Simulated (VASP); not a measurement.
# Ga2AsSe4 (I4/mmm) in VASP: a series of runs

Ga2AsSe4 is run at these levels: PBE; tasks: single point.

All numbers are computed with VASP 6.6.1; they aren't measurements. Logs are shortened: lines on timing, memory, paths and dates and some standing lists are left out, and cuts for length are marked.

### Step 1. The cell of the first run

Symmetry: I4/mmm, No. 139, tetragonal system. Conventional cell: a = 5.458 Å, b = 5.458 Å, c = 10.502 Å, α = 90.00°, β = 90.00°, γ = 90.00°. Ga (site symmetry -4m2) has 6 Se at 2.63 to 2.73 Å within 3.5 Å. As (site symmetry 4/mmm) has 6 Se at 2.65 to 2.73 Å within 3.5 Å. Within 3.5 Å of Se (site symmetry 4mm) lie 1 As at 2.65 Å and 4 Ga at 2.73 Å. Within 3.5 Å of Se (site symmetry mmm) lie 2 Ga at 2.63 Å and 2 As at 2.73 Å.

The cell was generated, and may not be a known phase.

### Step 2. Single point, PBE

Contents of INCAR:

```
SYSTEM = Ga2AsSe4
PREC = Accurate
ENCUT = 500
EDIFF = 1E-6
ISMEAR = 0
SIGMA = 0.2
LREAL = .FALSE.
LASPH = .TRUE.
NELM = 120
ALGO = Normal
ISIF = 2
LWAVE = .FALSE.
LCHARG = .FALSE.
GGA = PE
NBANDS = 36
GGA_COMPAT = .FALSE.
```

Contents of KPOINTS:

```
Automatic mesh
0
G
  4 4 4
  0 0 0
```

Contents of POSCAR:

```
Ga2AsSe4
1.0
   -2.7290581048      2.7290581048      5.2510086380
    2.7290581048     -2.7290581048      5.2510086380
    2.7290581048      2.7290581048     -5.2510086380
Ga As Se
2 1 4
Direct
    0.7500000000      0.2500000000      0.5000000000
    0.2500000000      0.7500000000      0.5000000000
    0.5000000000      0.5000000000      0.0000000000
    0.2477977216      0.2477977216      0.0000000000
    0.7522022784      0.7522022784      0.0000000000
    0.5000000000      0.0000000000      0.5000000000
    0.0000000000      0.5000000000      0.5000000000
```

Potentials or basis: VASP PAW PBE potentials, release 64 (Ga_d, As, Se).

The run is started by

```console
> cat potpaw_PBE.64/Ga_d/POTCAR potpaw_PBE.64/As/POTCAR potpaw_PBE.64/Se/POTCAR > POTCAR
> mpirun -np 1 vasp_std > vasp.out
```

OUTCAR:

```text
SYSTEM = Ga2AsSe4
   PREC = Accurate
   ENCUT = 500
   EDIFF = 1E-6
   ISMEAR = 0
   LREAL = .FALSE.
   LASPH = .TRUE.
   NELM = 120
   ISIF = 2
   GGA = PE

 ion  position               nearest neighbor table
   1  0.750  0.250  0.500-   6 2.63   7 2.63   5 2.73   4 2.73   5 2.73   4 2.73
   2  0.250  0.750  0.500-   6 2.63   7 2.63   5 2.73   4 2.73   5 2.73   4 2.73
   3  0.500  0.500  0.000-   4 2.65   5 2.65   6 2.73   7 2.73   6 2.73   7 2.73
   4  0.248  0.248  0.000-   3 2.65   2 2.73   1 2.73   1 2.73   2 2.73
   5  0.752  0.752  0.000-   3 2.65   2 2.73   1 2.73   1 2.73   2 2.73
   6  0.500  0.000  0.500-   1 2.63   2 2.63   3 2.73   3 2.73
   7  0.000  0.500  0.500-   1 2.63   2 2.63   3 2.73   3 2.73

  LATTYP: Found a body centered tetragonal cell.
 ALAT       =     5.4581162096
 C/A-ratio  =     1.9241102374

  Lattice vectors:

 A1 = (  -2.7290581048,   2.7290581048,   5.2510086380)
 A2 = (   2.7290581048,  -2.7290581048,   5.2510086380)
 A3 = (   2.7290581048,   2.7290581048,  -5.2510086380)

Analysis of symmetry for initial positions (statically):
=====================================================================
 Subroutine PRICEL returns:
 Original cell was already a primitive cell.

 Routine SETGRP: Setting up the symmetry group for a
 body centered tetragonal supercell.

 Subroutine GETGRP returns: Found 16 space group operations
 (whereof 16 operations were pure point group operations)
 out of a pool of 16 trial point group operations.

The static configuration has the point symmetry D_4h.

Analysis of symmetry for dynamics (positions and initial velocities):
=====================================================================
 Subroutine PRICEL returns:
 Original cell was already a primitive cell.

 Routine SETGRP: Setting up the symmetry group for a
 body centered tetragonal supercell.

 Subroutine GETGRP returns: Found 16 space group operations
 (whereof 16 operations were pure point group operations)
 out of a pool of 16 trial point group operations.

The dynamic configuration has the point symmetry D_4h.

 Subroutine INISYM returns: Found 16 space group operations
 (whereof 16 operations are pure point group operations),
 and found     1 'primitive' translations

----------------------------------------------------------------------------------------

                                     Primitive cell

  volume of cell :     156.4330

  direct lattice vectors                    reciprocal lattice vectors
    -2.729058105  2.729058105  5.251008638     0.000000000  0.183213395  0.095219801
     2.729058105 -2.729058105  5.251008638     0.183213395  0.000000000  0.095219801
     2.729058105  2.729058105 -5.251008638     0.183213395  0.183213395  0.000000000

  length of vectors
     6.516794304  6.516794304  6.516794304     0.206479923  0.206479923  0.259102868

  position of ions in fractional coordinates (direct lattice)
     0.750000000  0.250000000  0.500000000
     0.250000000  0.750000000  0.500000000
     0.500000000  0.500000000  0.000000000
     0.247797722  0.247797722  0.000000000
     0.752202278  0.752202278  0.000000000
     0.500000000  0.000000000  0.500000000
     0.000000000  0.500000000  0.500000000

  ion indices of the primitive-cell ions
   primitive index   ion index
                 1           1
                 2           2
                 3           3
                 4           4
                 5           5
                 6           6
                 7           7

----------------------------------------------------------------------------------------

 KPOINTS: Automatic mesh

Automatic generation of k-mesh.
 Grid dimensions read from file:
 generate k-points for:    4    4    4

 Generating k-lattice:

  Cartesian coordinates                     Fractional coordinates (reciprocal lattice)
     0.000000000  0.045803349  0.023804950     0.250000000 -0.000000000  0.000000000
     0.045803349  0.000000000  0.023804950    -0.000000000  0.250000000  0.000000000
     0.045803349  0.045803349  0.000000000     0.000000000  0.000000000  0.250000000

  Length of vectors
     0.051619981  0.051619981  0.064775717

  Shift w.r.t. Gamma in fractional coordinates (k-lattice)
     0.000000000  0.000000000  0.000000000

 Subroutine IBZKPT returns following result:
 ===========================================

 Found     13 irreducible k-points:

 Following reciprocal coordinates:
            Coordinates               Weight
  0.000000  0.000000  0.000000      1.000000
  0.250000  0.000000  0.000000      8.000000
  0.500000  0.000000  0.000000      4.000000
  0.250000  0.250000  0.000000      8.000000
  0.500000  0.250000 -0.000000     16.000000
 -0.250000  0.250000  0.000000      4.000000
  0.500000  0.500000  0.000000      2.000000
  0.250000  0.250000  0.250000      2.000000
 -0.250000  0.250000  0.250000      4.000000
  0.500000  0.500000  0.250000      4.000000
 -0.250000  0.500000  0.250000      8.000000
 -0.250000 -0.250000  0.250000      2.000000
  0.500000  0.500000  0.500000      1.000000
   k-points           NKPTS =     13   k-points in BZ     NKDIM =     13   number of bands    NBANDS=     36
   number of dos      NEDOS =    301   number of ions     NIONS =      7
   total plane-waves  NPLWV = 110592
   dimension x,y,z NGX =    48 NGY =   48 NGZ =   48
   dimension x,y,z NGXF=    96 NGYF=   96 NGZF=   96
   ions per type =               2   1   4
   NGX,Y,Z   is equivalent  to a cutoff of  12.24, 12.24, 12.24 a.u.
   NGXF,Y,Z  is equivalent  to a cutoff of  24.49, 24.49, 24.49 a.u.
 SYSTEM =  Ga2AsSe4
   PREC   = accura    normal or accurate (medium, high low for compatibility)
   ISTART =      0    job   : 0-new  1-cont  2-samecut
   ICHARG =      2    charge: 1-file 2-atom 10-const
   ISPIN  =      1    spin polarized calculation?
   LNONCOLLINEAR =      F non collinear calculations
   LSORBIT =      F    spin-orbit coupling
   LASPH  =      T    aspherical Exc in radial PAW
   ENCUT  =  500.0 eV  36.75 Ry    6.06 a.u.  11.88 11.88 11.88*2*pi/ulx,y,z
   NELM   =    120;   NELMIN=  2; NELMDL= -5     # of ELM steps
   EDIFF  = 0.1E-05   stopping-criterion for ELM
   LREAL  =      F    real-space projection
   EDIFFG = 0.1E-04   stopping-criterion for IOM
   NSW    =      0    number of steps for IOM
   IBRION =     -1    ionic relax: 0-MD 1-quasi-New 2-CG
   NFREE  =      0    steps in history (QN), initial steepest desc. (CG)
   ISIF   =      2    stress and relaxation
   ISYM   =      2    0-nonsym 1-usesym 2-fastsym
   POTIM  = 0.5000    time-step for ionic-motion
   TEBEG  =    0.0;   TEEND  =   0.0 temperature during run
   PSTRESS=    0.0 pullay stress
   NELECT =      55.0000    total number of electrons
   NUPDOWN=      -1.0000    fix difference up-down
   EMIN   =  10.00;   EMAX   =-10.00  energy-range for DOS
   EFERMI =   0.00;   METHOD = LEGACY
   ISMEAR =     0;   SIGMA  =   0.20  broadening in eV -4-tet -1-fermi 0-gaus
   EFERMI_NEDOS =   21; number of points for ismear=-14 and -15
   IALGO  =     38    algorithm
   IMIX   =      4    mixing-type and parameters
     AMIX     =   0.40;   BMIX     =  1.00
     AMIX_MAG =   1.60;   BMIX_MAG =  1.00
  volume/ion in A,a.u.               =      22.35       150.81
  Fermi-wavevector in a.u.,A,eV,Ry     =   1.155455  2.183493 18.164809  1.335076
  Thomas-Fermi vector in A             =   2.292083
   LORBIT       =      0    0 simple, 1 ext, 2 COOP (PROOUT), +10 PAW based schemes
   GGA     = PE    functional components
   LHFCALC =     F    Hartree Fock is set to
   AEXX    =    0.0000 exact exchange contribution
   IVDW    =     0    specifies the selected vdW correction
   LEPSILON=     F    determine dielectric tensor
   LRPA    =     F    only Hartree local field effects (RPA)
 non-spin polarized calculation
 Gauss-broadening in eV      SIGMA  =   0.20
  energy-cutoff  :      500.00
  volume of cell :      156.43
 maximum number of plane-waves:      3996
   NGX = 23   NGY = 23   NGZ = 23

 number of electron      54.9999996 magnetization

 Free energy of the ion-electron system (eV)
  ---------------------------------------------------
  ext. energy  EPLUGINS =         0.00000000
  ---------------------------------------------------
  free energy    TOTEN  =       -25.99345237 eV

  energy without entropy =      -25.96183622  energy(sigma->0) =      -25.97764429

 E-fermi :   4.1143     XC(G=0):  -9.8723

 val. band max:        3.9424324255   @ k =   0.2500   0.2500   0.2500
 cond. band min:       4.2688724895   @ k =   0.5000   0.5000   0.0000
 fundamental gap:      0.3264400639
 Fermi energy:         4.1142765843

 k-point     1 :       0.0000    0.0000    0.0000
  band No.  band energies     occupation
      1     -11.1243      2.00000
      2     -11.0647      2.00000
      3     -10.9256      2.00000
      4     -10.9255      2.00000
      5     -10.9227      2.00000
      6     -10.8847      2.00000
[... 28 lines left out ...]
     35      10.3996      0.00000
     36      10.8118      0.00000

 k-point     2 :       0.2500    0.0000    0.0000
  band No.  band energies     occupation
      1     -11.0870      2.00000
      2     -11.0415      2.00000
      3     -10.9405      2.00000
      4     -10.9373      2.00000
      5     -10.9194      2.00000
      6     -10.8864      2.00000
[... 28 lines left out ...]
     35       9.3748      0.00000
     36      10.1112      0.00000

 k-point     3 :       0.5000    0.0000    0.0000
  band No.  band energies     occupation
      1     -11.0153      2.00000
      2     -11.0150      2.00000
      3     -10.9777      2.00000
      4     -10.9694      2.00000
      5     -10.9036      2.00000
      6     -10.9036      2.00000
[... 28 lines left out ...]
     35       9.6661      0.00000
     36      10.4741      0.00000

 k-point     4 :       0.2500    0.2500    0.0000
  band No.  band energies     occupation
      1     -11.0523      2.00000
      2     -11.0075      2.00000
      3     -10.9690      2.00000
      4     -10.9372      2.00000
      5     -10.9148      2.00000
      6     -10.8915      2.00000
[... 28 lines left out ...]
     35       9.4150      0.00000
     36       9.9626      0.00000

 k-point     5 :       0.5000    0.2500   -0.0000
  band No.  band energies     occupation
      1     -11.0089      2.00000
      2     -10.9815      2.00000
      3     -10.9764      2.00000
      4     -10.9528      2.00000
      5     -10.9041      2.00000
      6     -10.9022      2.00000
[... 226 lines left out ...]
 k-point    11 :      -0.2500    0.5000    0.2500
  band No.  band energies     occupation
      1     -11.0963      2.00000
      2     -11.0085      2.00000
      3     -10.9898      2.00000
      4     -10.9332      2.00000
      5     -10.9193      2.00000
      6     -10.8864      2.00000
[... 28 lines left out ...]
     35       9.3000      0.00000
     36       9.4731      0.00000

 k-point    12 :      -0.2500   -0.2500    0.2500
  band No.  band energies     occupation
      1     -11.1340      2.00000
      2     -11.0429      2.00000
      3     -10.9602      2.00000
      4     -10.9254      2.00000
      5     -10.9227      2.00000
      6     -10.8834      2.00000
[... 28 lines left out ...]
     35       9.2460      0.00000
     36      10.5112      0.00000

 k-point    13 :       0.5000    0.5000    0.5000
  band No.  band energies     occupation
      1     -11.1408      2.00000
      2     -11.0266      2.00000
      3     -10.9939      2.00000
      4     -10.9254      2.00000
      5     -10.9227      2.00000
      6     -10.8821      2.00000
[... 28 lines left out ...]
     35       9.1425      0.00000
     36       9.1426      0.00000

------------------------ aborting loop because EDIFF is reached ----------------------------------------

  FORCE on cell =-STRESS in cart. coord.  units (eV):
  Direction    XX          YY          ZZ          XY          YZ          ZX
  --------------------------------------------------------------------------------------
  -------------------------------------------------------------------------------------
  Total        0.0557361      0.0557361      0.2019166      0.0000000      0.0000000      0.0000000
  in kB        0.5708454      0.5708454      2.0680183      0.0000000      0.0000000      0.0000000
  external PRESSURE =       1.0699031 kB  Pullay stress =       0.0000000 kB

 VOLUME and BASIS-vectors are now :
 -----------------------------------------------------------------------------
  energy-cutoff  :      500.00
  volume of cell :      156.43
      direct lattice vectors                 reciprocal lattice vectors
    -2.729058105  2.729058105  5.251008638     0.000000000  0.183213395  0.095219801
     2.729058105 -2.729058105  5.251008638     0.183213395  0.000000000  0.095219801
     2.729058105  2.729058105 -5.251008638     0.183213395  0.183213395  0.000000000

 POSITION                                       TOTAL-FORCE (eV/Angst)
 -----------------------------------------------------------------------------------
      0.00000      2.72906      2.62550         0.000000      0.000000     -0.000000
      2.72906      0.00000      2.62550         0.000000      0.000000     -0.000000
      0.00000      0.00000      5.25101         0.000000      0.000000      0.000000
      0.00000      0.00000      2.60238        -0.000000     -0.000000     -0.020308
      0.00000      0.00000      7.89964        -0.000000     -0.000000      0.020308
      0.00000      2.72906      0.00000         0.000000      0.000000     -0.000000
      2.72906      0.00000      0.00000         0.000000      0.000000      0.000000
 -----------------------------------------------------------------------------------
    total drift:                                0.000000      0.000000      0.000000

  FREE ENERGIE OF THE ION-ELECTRON SYSTEM (eV)
  ---------------------------------------------------
  free  energy   TOTEN  =       -25.9934523712 eV

  energy  without entropy=      -25.9618362170  energy(sigma->0) =      -25.97764429
```

Run time: 1.8 min. Hardware: 1 thread of Intel Xeon (Emerald Rapids), shared host; peak memory 0.35 GiB.

What came out:

| Item | Value |
| --- | --- |
| Free energy | -25.9935 eV |
| Pressure | 0.1 GPa |
| Largest force | 0.020 eV/Å |
| Band gap on the k mesh | zero (an odd number of electrons rules out a gap without spin polarisation) |

Forces in eV/Å, atoms in the order of the input:
```
Ga   0.000  0.000  0.000
Ga   0.000  0.000  0.000
As   0.000  0.000  0.000
Se   0.000  0.000 -0.020
Se   0.000  0.000  0.020
Se   0.000  0.000  0.000
Se   0.000  0.000  0.000
```

Levels at points of the mesh, in eV from the Fermi level:
| k point | band 25 | band 26 | band 27 | band 28 | band 29 | band 30 | band 31 | band 32 |
| --- | --- | --- | --- | --- | --- | --- | --- | --- |
| (0.00, 0.00, 0.00) | -1.69 | -1.02 | -0.51 | -0.51 | 1.48 | 3.04 | 3.90 | 3.98 |
| (0.50, 0.00, 0.00) | -1.56 | -1.28 | -0.50 | 0.24 | 0.73 | 1.14 | 2.92 | 3.66 |
| (0.50, 0.50, 0.00) | -0.94 | -0.62 | -0.30 | -0.20 | 0.15 | 1.88 | 2.34 | 2.73 |
| (0.50, 0.50, 0.50) | -2.63 | -2.09 | -0.86 | -0.86 | 0.73 | 4.05 | 4.05 | 4.18 |

Caveat: an odd number of electrons without spin polarisation forces a metal; a magnetic or distorted state may lie lower.

### Step 3. Single point, PBE

This run uses another cell than the first one, of 23.20 Å³/atom.

Contents of INCAR:

```
PREC = Accurate
ENCUT = 500
EDIFF = 1E-6
ISMEAR = 0
SIGMA = 0.2
LREAL = F
LASPH = T
NELM = 120
ALGO = Normal
ISIF = 2
LWAVE = F
LCHARG = T
GGA = PE
LELF = T
LVHAR = T
NBANDS = 36
GGA_COMPAT = F
```

Contents of KPOINTS:

```
regular mesh
0
Gamma
  4 4 4
```

Contents of POSCAR:

```
Ga2AsSe4
1.0
   -3.5403070278      3.5403070278      3.2386822848
    3.5403070278     -3.5403070278      3.2386822848
    3.5403070278      3.5403070278     -3.2386822848
Ga As Se
2 1 4
Direct
    0.7500000000      0.2500000000      0.5000000000
    0.2500000000      0.7500000000      0.5000000000
    0.0000000000      0.0000000000      0.0000000000
    0.2550878556      0.2550878556      0.5101757112
    0.2550878556      0.7449121444      0.0000000000
    0.7449121444      0.7449121444      0.4898242888
    0.7449121444      0.2550878556      0.0000000000
```

Potentials or basis: VASP PAW PBE potentials, release 64 (Ga_d, As, Se).

The run is started by

```console
> cat potpaw_PBE.64/Ga_d/POTCAR potpaw_PBE.64/As/POTCAR potpaw_PBE.64/Se/POTCAR > POTCAR
> mpirun -np 1 vasp_std > vasp.out
```

Run time: 83 s. Hardware: 1 thread of Intel Xeon 8481C, shared host; peak memory 0.35 GiB.

The run converged. Its results:

```yaml
Free_energy: -23.7722 eV
Pressure: 0.0 GPa
Largest_force: 0.012 eV/Å
Band_gap_on_the_k_mesh: zero (an odd number of electrons rules out a gap without spin polarisation)
```

Forces on the atoms (eV/Å):
```
Ga   0.000  0.000  0.000
Ga   0.000  0.000  0.000
As   0.000  0.000  0.000
Se  -0.008 -0.008  0.000
Se   0.008 -0.008  0.000
Se   0.008  0.008  0.000
Se  -0.008  0.008  0.000
```

Levels at points of the mesh, in eV from the Fermi level:
| k point | band 23 | band 24 | band 25 | band 26 | band 27 | band 28 | band 29 | band 30 | band 31 | band 32 |
| --- | --- | --- | --- | --- | --- | --- | --- | --- | --- | --- |
| (0.00, 0.00, 0.00) | -2.22 | -2.22 | -1.62 | -1.34 | -0.02 | 0.22 | 0.33 | 1.21 | 3.97 | 3.97 |
| (0.50, 0.00, 0.00) | -2.07 | -1.77 | -1.09 | -0.82 | -0.74 | -0.65 | 0.45 | 0.93 | 2.44 | 2.51 |
| (0.50, 0.50, 0.00) | -2.52 | -1.89 | -1.14 | -0.46 | 0.48 | 0.54 | 0.67 | 1.10 | 2.07 | 3.03 |
| (0.50, 0.50, 0.50) | -0.87 | -0.87 | -0.72 | -0.59 | 0.56 | 0.76 | 0.76 | 1.40 | 1.64 | 1.64 |

Caveat: an odd number of electrons without spin polarisation forces a metal; a magnetic or distorted state may lie lower.

The gap in the log of VASP goes by the Fermi energy; the results here count the filled bands.